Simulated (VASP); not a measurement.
Crystal: Mg7O.

```
Mg O
1.0
     4.69962    0.00000    0.00000
    -2.34981    4.06999    0.00000
     0.00000    0.00000    6.53095
Mg O
7 1
Direct
  0.50000 0.00000 0.78034
  0.00000 0.50000 0.78034
  0.50000 0.50000 0.78034
  0.00000 0.50000 0.21966
  0.50000 0.00000 0.21966
  0.50000 0.50000 0.21966
  0.00000 0.00000 0.50000
  0.00000 0.00000 0.00000
```

The cell was generated, and may not be a known phase.

| Quantity | Value |
| --- | --- |
| Program | VASP 6.6.1 |
| Task | relaxation of cell and atoms |
| Functional | PBE |
| Potentials or basis | VASP PAW PBE potentials, release 64 (Mg_sv, O) |
| Cutoff | 840 eV |
| k mesh | 6 × 6 × 4 |
| Occupations | gaussian, width 0.1 eV |
| Spin | no spin polarisation |

At the start: pressure 31.1 GPa; volume 15.62 Å³/atom.

Task: Where does the relaxation end?

Result: Over 14 steps the energy falls by 831.6 meV/atom and the volume is 20.86 Å³/atom (+33.6 %); space group P6/mmm (No. 191, to 0.1 Å) before and after.

The path:
| step | energy change (eV) | largest force (eV/Å) | pressure (GPa) | volume (Å³) |
| --- | --- | --- | --- | --- |
| 1 | 0.0000 | 0.3213 | 31.14 | 124.92 |
| 2 | -5.8524 | 0.5817 | -1.20 | 186.07 |
| 3 | -5.8540 | 0.5727 | -0.75 | 183.58 |
| 4 | -6.0229 | 0.5564 | -0.77 | 180.97 |
| 5 | -6.4606 | 0.4630 | -0.60 | 172.82 |
| 6 | -5.8825 | 1.0473 | 4.06 | 155.13 |
| 7 | -6.5296 | 0.5349 | -0.17 | 169.25 |
| 8 | -6.5341 | 0.0360 | 1.46 | 161.08 |
| 9 | -6.5893 | 0.4430 | 0.25 | 165.84 |
| 10 | -6.5973 | 0.2865 | 0.73 | 163.41 |
| 11 | -6.6008 | 0.3460 | 0.56 | 164.14 |
| 12 | -6.6299 | 0.2650 | 0.15 | 166.13 |
| 13 | -6.6464 | 0.0419 | 0.25 | 165.37 |
| 14 | -6.6528 | 0.0033 | -0.03 | 166.85 |

Final structure:
```
CELL_PARAMETERS angstrom
5.80624 0.00000 0.00000
-2.90312 5.02836 0.00000
0.00000 0.00000 5.71482
ATOMIC_POSITIONS crystal
Mg 0.50000 0.00000 0.75048
Mg 0.00000 0.50000 0.75048
Mg 0.50000 0.50000 0.75048
Mg 0.00000 0.50000 0.24952
Mg 0.50000 0.00000 0.24952
Mg 0.50000 0.50000 0.24952
Mg 0.00000 0.00000 0.50000
O 0.00000 0.00000 0.00000
```

Caveat: the volume moved by over 15 % at a fixed basis, so the end points are rough.

The PBE cell relaxation behind this (8 atoms in its input) took 62 min of wall time on one MPI rank of Intel Xeon Platinum 8124M (Skylake/Cascade Lake). Launch command: `mpirun -np 1 vasp_std > vasp.out`. The host was shared with other jobs.
